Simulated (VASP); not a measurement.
Crystal: Hg.

```
Hg
1.0
     0.00000    3.14637    3.14637
     3.14637    0.00000    3.14637
     3.14637    3.14637    0.00000
Hg
2
Direct
  0.12500 0.12500 0.12500
  0.87500 0.87500 0.87500
```

* Program: VASP 6.6.1
* Task: relaxation of cell and atoms
* Functional: PBEsol
* Potentials or basis: VASP PAW PBE potentials, release 64 (Hg)
* Cutoff: 500 eV
* k mesh: 9 × 9 × 9
* Occupations: fermi-dirac, width 0.1 eV
* Spin: no spin polarisation

At the start: pressure 4.9 GPa; volume 31.15 Å³/atom.

**Question.** Where does the relaxation end?

**Answer.** Over 4 steps the energy falls by 71.0 meV/atom and the volume is 37.01 Å³/atom (+18.8 %); space group Fd-3m (No. 227, to 0.1 Å) before and after.

Step by step:
```csv
step,energy change (eV),largest force (eV/Å),pressure (GPa),volume (Å³)
1,0.0000,0.0000,4.86,62.30
2,-0.1356,0.0000,0.74,71.20
3,-0.1414,0.0000,0.21,73.18
4,-0.1419,0.0000,0.01,74.03
```

Final structure:
```yaml
crystal:
  lattice:
    - [0.00000, 3.33265, 3.33265]
    - [3.33265, 0.00000, 3.33265]
    - [3.33265, 3.33265, 0.00000]
  atoms:
    - { symbol: Hg, position: [0.12500, 0.12500, 0.12500] }
    - { symbol: Hg, position: [0.87500, 0.87500, 0.87500] }
```

Caveat: the volume moved by over 15 % at a fixed basis, so the end points are rough; the PAW data sets were made with another functional, which shifts forces and pressure a little.

Run time: the PBEsol cell relaxation behind this (2 atoms in its input) needed 64 s (wall time) on one MPI rank of Intel Xeon 8481C. The command was `mpirun -np 1 vasp_std > vasp.out`. The host was shared with other jobs, which can slow a run.
